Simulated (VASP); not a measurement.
**WSeS: single point with PBEsol+D3(BJ)**

WSeS, a slab with vacuum:

```
Se W S
1.0
     3.14911    0.00000    0.00000
    -1.57456    2.72721    0.00000
     0.00000    0.00000   24.52000
Se W S
1 1 1
Direct
  0.00000 0.00000 0.55594
  0.33333 0.66667 0.62613
  0.00000 0.00000 0.68946
```

```
Program                : VASP 6.6.1
Task                   : single point
Functional             : PBEsol
Dispersion             : D3(BJ)
Potentials or basis    : VASP PAW PBE potentials, release 64 (Se, W_sv, S)
Cutoff                 : 400 eV
k mesh                 : 12 × 12 × 1
Occupations            : gaussian, width 0.04 eV
Spin                   : no spin polarisation
Dipole correction      : yes
Further INCAR settings : ALGO = Normal; EDIFF = 1e-06; NBANDS = 20; NELMDL = -8
```

```
Largest force              : 0.145 eV/Å
Band gap on the k mesh     : 1.75 eV (least direct gap 2.09 eV)
Dispersion energy per atom : -0.278 eV
```

Forces in eV/Å, atoms in the order of the input:
```
Se   0.000  0.000 -0.145
W    0.000  0.000  0.119
S    0.000  0.000  0.026
```

Levels at points of the mesh, in eV from the valence-band top:
```tsv
k point	band 9	band 10	band 11	band 12	band 13	band 14	band 15	band 16	band 17	band 18
(0.00, 0.00, 0.00)	-2.57	-2.52	-1.07	-1.07	-0.37	3.17	3.17	3.49	3.49	4.55
(0.50, 0.00, 0.00)	-4.43	-3.19	-2.34	-1.00	-0.77	3.06	3.15	4.01	4.83	5.12
```

It took 85 s on 1 thread of Intel(R) Xeon(R) Platinum 8375C CPU @ 2.90GHz (Ice Lake) (shared host), peak memory 0.32 GiB.

Caveat: the PAW data sets were made with another functional, which shifts forces and pressure a little; spin-orbit coupling is left out, which moves the levels of the heavy elements.
